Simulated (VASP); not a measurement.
# As in VASP: a series of runs

The runs below take As through single point, relaxation of the atoms, with PBE+D3(BJ).

Program: VASP 6.6.1. These are calculated values, not measurements. Logs are shortened: lines on timing, memory, paths and dates and some standing lists are left out, and cuts for length are marked.

## (1) The cell of the first run

The cell holds a slab with vacuum, 4 atoms: a = 3.571 Å, b = 3.571 Å, c = 20.295 Å, α = 90.00°, β = 90.00°, γ = 120.00°.

## (2) Single point, PBE+D3(BJ) (layers slid over each other, then relaxed in part)

Contents of INCAR:

```
SYSTEM = As
PREC = Accurate
ENCUT = 400
EDIFF = 1E-6
ISMEAR = 0
SIGMA = 0.05
LREAL = .FALSE.
LASPH = .TRUE.
NELM = 120
ALGO = Normal
ISIF = 2
LWAVE = .FALSE.
LCHARG = .FALSE.
LDIPOL = .TRUE.
IDIPOL = 3
DIPOL = 0.5 0.5 0.376
GGA = PE
IVDW = 12
NBANDS = 38
GGA_COMPAT = .FALSE.
NELMDL = -8
```

Contents of KPOINTS:

```
Automatic mesh
0
G
  9 9 1
  0 0 0
```

Contents of POSCAR:

```
As
1.0
    3.5713375816      0.0000000000      0.0000000000
   -1.7856687908      3.0928690711      0.0000000000
    0.0000000000      0.0000000000     20.2952790253
As
4
Direct
    0.3333333333      0.6666666667      0.2905565536
    0.6666666667      0.3333333334      0.2217264416
    0.3333333333      1.1666666666      0.5311905183
    0.6666666667      0.8333333334      0.4623604341
```

Potentials or basis: VASP PAW PBE potentials, release 64 (As_d).

Command:

```bash
> cat potpaw_PBE.64/As_d/POTCAR > POTCAR
> mpirun -np 1 vasp_std > vasp.out
```

OUTCAR:

```text
SYSTEM = As
   PREC = Accurate
   ENCUT = 400
   EDIFF = 1E-6
   ISMEAR = 0
   LREAL = .FALSE.
   LASPH = .TRUE.
   NELM = 120
   ISIF = 2
   GGA = PE
   IVDW = 12
   NELMDL = -8
 IVDW          = 12

 ion  position               nearest neighbor table
   1  0.333  0.667  0.291-   2 2.49   2 2.49   2 2.49
   2  0.667  0.333  0.222-   1 2.49   1 2.49   1 2.49
   3  0.333  0.167  0.531-   4 2.49   4 2.49   4 2.49
   4  0.667  0.833  0.462-   3 2.49   3 2.49   3 2.49

  LATTYP: Found a hexagonal cell.
 ALAT       =     3.5713375816
 C/A-ratio  =     5.6828229092

  Lattice vectors:

 A1 = (   3.5713375816,   0.0000000000,   0.0000000000)
 A2 = (  -1.7856687908,   3.0928690711,   0.0000000000)
 A3 = (   0.0000000000,   0.0000000000,  20.2952790253)

Analysis of symmetry for initial positions (statically):
=====================================================================
 Subroutine PRICEL returns:
 Original cell was already a primitive cell.

 Routine SETGRP: Setting up the symmetry group for a
 hexagonal supercell.

 Subroutine GETGRP returns: Found  4 space group operations
 (whereof  2 operations were pure point group operations)
 out of a pool of 24 trial point group operations.

The static configuration has the point symmetry C_1h.
 The point group associated with its full space group is C_2h.

Analysis of symmetry for dynamics (positions and initial velocities):
=====================================================================
 Subroutine PRICEL returns:
 Original cell was already a primitive cell.

 Routine SETGRP: Setting up the symmetry group for a
 hexagonal supercell.

 Subroutine GETGRP returns: Found  4 space group operations
 (whereof  2 operations were pure point group operations)
 out of a pool of 24 trial point group operations.

The dynamic configuration has the point symmetry C_1h.
 The point group associated with its full space group is C_2h.

 Subroutine INISYM returns: Found  4 space group operations
 (whereof  2 operations are pure point group operations),
 and found     1 'primitive' translations

----------------------------------------------------------------------------------------

                                     Primitive cell

  volume of cell :     224.1751

  direct lattice vectors                    reciprocal lattice vectors
     3.571337582  0.000000000  0.000000000     0.280007134  0.161662194  0.000000000
    -1.785668791  3.092869071  0.000000000     0.000000000  0.323324388  0.000000000
     0.000000000  0.000000000 20.295279025     0.000000000  0.000000000  0.049272543

  length of vectors
     3.571337582  3.571337582 20.295279025     0.323324388  0.323324388  0.049272543

  position of ions in fractional coordinates (direct lattice)
     0.333333333  0.666666667  0.290556554
     0.666666667  0.333333333  0.221726442
     0.333333333  0.166666667  0.531190518
     0.666666667  0.833333333  0.462360434

  ion indices of the primitive-cell ions
   primitive index   ion index
                 1           1
                 2           2
                 3           3
                 4           4

----------------------------------------------------------------------------------------

 KPOINTS: Automatic mesh

Automatic generation of k-mesh.
 Grid dimensions read from file:
 generate k-points for:    9    9    1

 Generating k-lattice:

  Cartesian coordinates                     Fractional coordinates (reciprocal lattice)
     0.031111904  0.017962466  0.000000000     0.111111111 -0.000000000  0.000000000
     0.000000000  0.035924932  0.000000000     0.000000000  0.111111111  0.000000000
     0.000000000  0.000000000  0.049272543     0.000000000  0.000000000  1.000000000

  Length of vectors
     0.035924932  0.035924932  0.049272543

  Shift w.r.t. Gamma in fractional coordinates (k-lattice)
     0.000000000  0.000000000  0.000000000

 Subroutine IBZKPT returns following result:
 ===========================================

 Found     25 irreducible k-points:

 Following reciprocal coordinates:
            Coordinates               Weight
  0.000000  0.000000  0.000000      1.000000
  0.111111 -0.000000  0.000000      2.000000
  0.000000  0.111111  0.000000      4.000000
  0.222222  0.000000  0.000000      2.000000
  0.000000  0.222222  0.000000      4.000000
  0.333333  0.000000  0.000000      2.000000
[... 16 lines left out ...]
 -0.222222 -0.444444  0.000000      4.000000
  0.444444  0.333333  0.000000      4.000000
   k-points           NKPTS =     25   k-points in BZ     NKDIM =     25   number of bands    NBANDS=     38
   number of dos      NEDOS =    301   number of ions     NIONS =      4
   total plane-waves  NPLWV =  80640
   dimension x,y,z NGX =    24 NGY =   24 NGZ =  140
   dimension x,y,z NGXF=    48 NGYF=   48 NGZF=  280
   ions per type =               4
   NGX,Y,Z   is equivalent  to a cutoff of  11.17, 11.17, 11.47 a.u.
   NGXF,Y,Z  is equivalent  to a cutoff of  22.34, 22.34, 22.94 a.u.
 SYSTEM =  As
   PREC   = accura    normal or accurate (medium, high low for compatibility)
   ISTART =      0    job   : 0-new  1-cont  2-samecut
   ICHARG =      2    charge: 1-file 2-atom 10-const
   ISPIN  =      1    spin polarized calculation?
   LNONCOLLINEAR =      F non collinear calculations
   LSORBIT =      F    spin-orbit coupling
   LASPH  =      T    aspherical Exc in radial PAW
   ENCUT  =  400.0 eV  29.40 Ry    5.42 a.u.   5.82  5.82 33.10*2*pi/ulx,y,z
   NELM   =    120;   NELMIN=  2; NELMDL= -8     # of ELM steps
   EDIFF  = 0.1E-05   stopping-criterion for ELM
   LREAL  =      F    real-space projection
   EDIFFG = 0.1E-04   stopping-criterion for IOM
   NSW    =      0    number of steps for IOM
   IBRION =     -1    ionic relax: 0-MD 1-quasi-New 2-CG
   NFREE  =      0    steps in history (QN), initial steepest desc. (CG)
   ISIF   =      2    stress and relaxation
   ISYM   =      2    0-nonsym 1-usesym 2-fastsym
   POTIM  = 0.5000    time-step for ionic-motion
   TEBEG  =    0.0;   TEEND  =   0.0 temperature during run
   PSTRESS=    0.0 pullay stress
   NELECT =      60.0000    total number of electrons
   NUPDOWN=      -1.0000    fix difference up-down
   EMIN   =  10.00;   EMAX   =-10.00  energy-range for DOS
   EFERMI =   0.00;   METHOD = LEGACY
   ISMEAR =     0;   SIGMA  =   0.05  broadening in eV -4-tet -1-fermi 0-gaus
   EFERMI_NEDOS =   21; number of points for ismear=-14 and -15
   IALGO  =     38    algorithm
   IMIX   =      4    mixing-type and parameters
     AMIX     =   0.40;   BMIX     =  1.00
     AMIX_MAG =   1.60;   BMIX_MAG =  1.00
  volume/ion in A,a.u.               =      56.04       378.20
  Fermi-wavevector in a.u.,A,eV,Ry     =   1.055025  1.993708 15.144343  1.113078
  Thomas-Fermi vector in A             =   2.190208
   LORBIT       =      0    0 simple, 1 ext, 2 COOP (PROOUT), +10 PAW based schemes
   GGA     = PE    functional components
   LHFCALC =     F    Hartree Fock is set to
   AEXX    =    0.0000 exact exchange contribution
   IVDW    =    12    specifies the selected vdW correction
   LEPSILON=     F    determine dielectric tensor
   LRPA    =     F    only Hartree local field effects (RPA)
 non-spin polarized calculation
 Gauss-broadening in eV      SIGMA  =   0.05
  energy-cutoff  :      400.00
  volume of cell :      224.18
 maximum number of plane-waves:      4093
   NGX = 11   NGY = 11   NGZ = 67

 dipolmoment           0.000000      0.000000     -0.000006 electrons x Angstroem

 number of electron      60.0000035 magnetization

 dipolmoment           0.000000      0.000000      0.000003 electrons x Angstroem

 Free energy of the ion-electron system (eV)
  ---------------------------------------------------
  ext. energy  EPLUGINS =         0.00000000
  ---------------------------------------------------
  free energy    TOTEN  =       -18.66019886 eV

  energy without entropy =      -18.66019886  energy(sigma->0) =      -18.66019886

 E-fermi :  -1.6712     XC(G=0):  -4.9528

 val. band max:       -1.9849178427   @ k =  -0.1111   0.2222   0.0000
 cond. band min:      -0.9176246494   @ k =   0.0000   0.3333   0.0000
 fundamental gap:      1.0672931933
 Fermi energy:        -1.6712279893

 k-point     1 :       0.0000    0.0000    0.0000
  band No.  band energies     occupation
      1     -37.3566      2.00000
      2     -37.3566      2.00000
      3     -37.3564      2.00000
      4     -37.3563      2.00000
      5     -37.3154      2.00000
      6     -37.3153      2.00000
[... 30 lines left out ...]
     37       2.6272      0.00000
     38       2.9105      0.00000

 k-point     2 :       0.1111   -0.0000    0.0000
  band No.  band energies     occupation
      1     -37.3562      2.00000
      2     -37.3561      2.00000
      3     -37.3527      2.00000
      4     -37.3527      2.00000
      5     -37.3142      2.00000
      6     -37.3142      2.00000
[... 30 lines left out ...]
     37       2.8534      0.00000
     38       3.1257      0.00000

 k-point     3 :       0.0000    0.1111    0.0000
  band No.  band energies     occupation
      1     -37.3561      2.00000
      2     -37.3560      2.00000
      3     -37.3528      2.00000
      4     -37.3528      2.00000
      5     -37.3144      2.00000
      6     -37.3144      2.00000
[... 30 lines left out ...]
     37       2.8569      0.00000
     38       3.1209      0.00000

 k-point     4 :       0.2222    0.0000    0.0000
  band No.  band energies     occupation
      1     -37.3551      2.00000
      2     -37.3550      2.00000
      3     -37.3428      2.00000
      4     -37.3428      2.00000
      5     -37.3115      2.00000
      6     -37.3114      2.00000
[... 30 lines left out ...]
     37       3.4006      0.00000
     38       3.6841      0.00000
[... 703 lines left out ...]
      4     -37.3111      2.00000
      5     -37.2952      2.00000
      6     -37.2951      2.00000
[... 30 lines left out ...]
     37       5.2192      0.00000
     38       5.2443      0.00000

 k-point    23 :      -0.2222   -0.4444    0.0000
  band No.  band energies     occupation
      1     -37.3536      2.00000
      2     -37.3536      2.00000
      3     -37.3111      2.00000
      4     -37.3111      2.00000
      5     -37.2949      2.00000
      6     -37.2948      2.00000
[... 30 lines left out ...]
     37       5.1329      0.00000
     38       5.5413      0.00000

 k-point    24 :       0.4444    0.3333    0.0000
  band No.  band energies     occupation
      1     -37.3537      2.00000
      2     -37.3536      2.00000
      3     -37.3111      2.00000
      4     -37.3110      2.00000
      5     -37.2950      2.00000
      6     -37.2949      2.00000
[... 30 lines left out ...]
     37       5.1160      0.00000
     38       5.4109      0.00000

 [... further k-points ...]

------------------------ aborting loop because EDIFF is reached ----------------------------------------

 vacuum level on the upper side and lower side of the slab       (xc-potential included)        -0.134        -0.134

 Edisp (eV)   -1.06035

 E8    (eV) :    -0.4623

  FORCE on cell =-STRESS in cart. coord.  units (eV):
  Direction    XX          YY          ZZ          XY          YZ          ZX
  --------------------------------------------------------------------------------------
  -------------------------------------------------------------------------------------
  Total       0.08177    -0.05808    -0.07555     0.12111     0.12941     0.22415
  in kB       0.58438    -0.41508    -0.53995     0.86556     0.92491     1.60200
  external pressure =       -0.12 kB  Pullay stress =        0.00 kB

 VOLUME and BASIS-vectors are now :
 -----------------------------------------------------------------------------
  energy-cutoff  :      400.00
  volume of cell :      224.18
      direct lattice vectors                 reciprocal lattice vectors
     3.571337582  0.000000000  0.000000000     0.280007134  0.161662194  0.000000000
    -1.785668791  3.092869071  0.000000000     0.000000000  0.323324388  0.000000000
     0.000000000  0.000000000 20.295279025     0.000000000  0.000000000  0.049272543

 POSITION                                       TOTAL-FORCE (eV/Angst)
 -----------------------------------------------------------------------------------
     -0.00000      2.06191      5.89693        -0.029873     -0.017247      0.025750
      1.78567      1.03096      4.50000        -0.019039     -0.010992     -0.022290
      0.89283      0.51548     10.78066         0.019039      0.010992      0.022290
      0.89283      2.57739      9.38373         0.029873      0.017247     -0.025750
 -----------------------------------------------------------------------------------
    total drift:                                0.000003      0.000001     -0.000103

  FREE ENERGIE OF THE ION-ELECTRON SYSTEM (eV)
  ---------------------------------------------------
  free  energy   TOTEN  =       -19.7205446351 eV

  energy  without entropy=      -19.7205446351  energy(sigma->0) =      -19.72054464

 vacuum level on the upper side and lower side of the slab         3.020         3.019
```

Wall time 88 s (1 thread of Intel Xeon 6975P-C (Granite Rapids), shared host); peak memory 0.32 GiB.

What came out:

```
Free energy                : -19.7205 eV
Largest force              : 0.043 eV/Å
Band gap on the k mesh     : 1.07 eV (least direct gap 1.67 eV)
Dispersion energy per atom : -0.265 eV
```

Forces in eV/Å, atoms in the order of the input:
```
As  -0.030 -0.017  0.026
As  -0.019 -0.011 -0.022
As   0.019  0.011  0.022
As   0.030  0.017 -0.026
```

Levels at points of the mesh, in eV from the valence-band top:
```tsv
k point	band 27	band 28	band 29	band 30	band 31	band 32	band 33	band 34
(0.00, 0.00, 0.00)	-0.20	-0.19	-0.16	-0.12	1.74	2.26	3.33	3.33
```

Caveat: the cell differs from its parent crystal (layers slid over each other, then relaxed in part).

## (3) Relaxation of the atoms, PBE+D3(BJ) (layers slid over each other)

Contents of INCAR:

```
SYSTEM = As
ALGO = Normal
DIPOL = 0.5 0.5 0.374
EDIFF = 1E-7
EDIFFG = -0.003
ENCUT = 520
GGA = PE
IBRION = 2
IDIPOL = 3
ISIF = 2
ISMEAR = 0
IVDW = 12
LASPH = .True.
LCHARG = .False.
LDIPOL = .True.
LREAL = .False.
LWAVE = .False.
NELM = 100
NSW = 40
PREC = Accurate
SIGMA = 0.05
```

Contents of KPOINTS:

```
k-points
0
Gamma
  9 9 1
  0 0 0
```

Contents of POSCAR:

```
As
1.0
    3.5713375816      0.0000000000      0.0000000000
   -1.7856687908      3.0928690711      0.0000000000
    0.0000000000      0.0000000000     20.2952790253
As
4
Selective dynamics
Direct
    0.3333333333      0.6666666667      0.2905603197  F F T
    0.6666666667      0.3333333333      0.2217264416  F F F
    0.3333333333      1.1666666667      0.5256983791  F F T
    0.6666666667      0.8333333333      0.4568716245  F F T
```

Potentials or basis: VASP PAW PBE potentials, release 64 (As).

Command:

```bash
> cat potpaw_PBE.64/As/POTCAR > POTCAR
> mpirun -np 1 vasp_std > vasp.out
```

Run time: 21 min. Hardware: 1 thread of AMD EPYC (Zen 3), shared host; peak memory 0.36 GiB.

Results (log left out):

```yaml
Free_energy: -19.6706 eV
Energy_gained_by_relaxing: 0.6 meV/atom
Ionic_steps: 16
Band_gap_on_the_k_mesh: 1.07 eV (least direct gap 1.68 eV)
Dispersion_energy_per_atom: -0.265 eV
```

The path:
| step | energy change (eV) | largest force on free atoms (eV/Å) | pressure (GPa) |
| --- | --- | --- | --- |
| 1 | 0.0000 | 0.0966 | 0.25 |
| 2 | -0.0003 | 0.0397 | 0.18 |
| 3 | -0.0004 | 0.0315 | 0.18 |
| 4 | -0.0004 | 0.0248 | 0.18 |
| 5 | -0.0005 | 0.0249 | 0.16 |
| 6 | -0.0005 | 0.0248 | 0.16 |
| 7 | -0.0007 | 0.0244 | 0.16 |
| 8 | -0.0010 | 0.0237 | 0.15 |
| 9 | -0.0015 | 0.0223 | 0.13 |
| 10 | -0.0022 | 0.0298 | 0.09 |
| 11 | -0.0023 | 0.0558 | 0.02 |
| 12 | -0.0024 | 0.0425 | 0.05 |
| 13 | -0.0025 | 0.0357 | 0.10 |
| 14 | -0.0025 | 0.0080 | 0.08 |
| 15 | -0.0025 | 0.0082 | 0.08 |
| 16 | -0.0025 | 0.0009 | 0.08 |

Final structure:
```xyz
4
Lattice="3.5713 0.0000 0.0000 -1.7857 3.0929 0.0000 0.0000 0.0000 20.2953" Properties=species:S:1:pos:R:3 pbc="T T T"
As    0.0000    2.0619    5.9040
As    1.7857    1.0310    4.5000
As    0.8928    0.5155   10.7932
As    0.8928    2.5774    9.3892
```

Levels at points of the mesh, in eV from the valence-band top:
| k point | band 6 | band 7 | band 8 | band 9 | band 10 | band 11 | band 12 | band 13 | band 14 |
| --- | --- | --- | --- | --- | --- | --- | --- | --- | --- |
| (0.00, 0.00, 0.00) | -0.18 | -0.17 | -0.15 | -0.12 | -0.11 | 1.75 | 2.28 | 3.34 | 3.34 |

Caveat: the cell differs from its parent crystal (layers slid over each other).

(Part 1 of 2 ends here.)
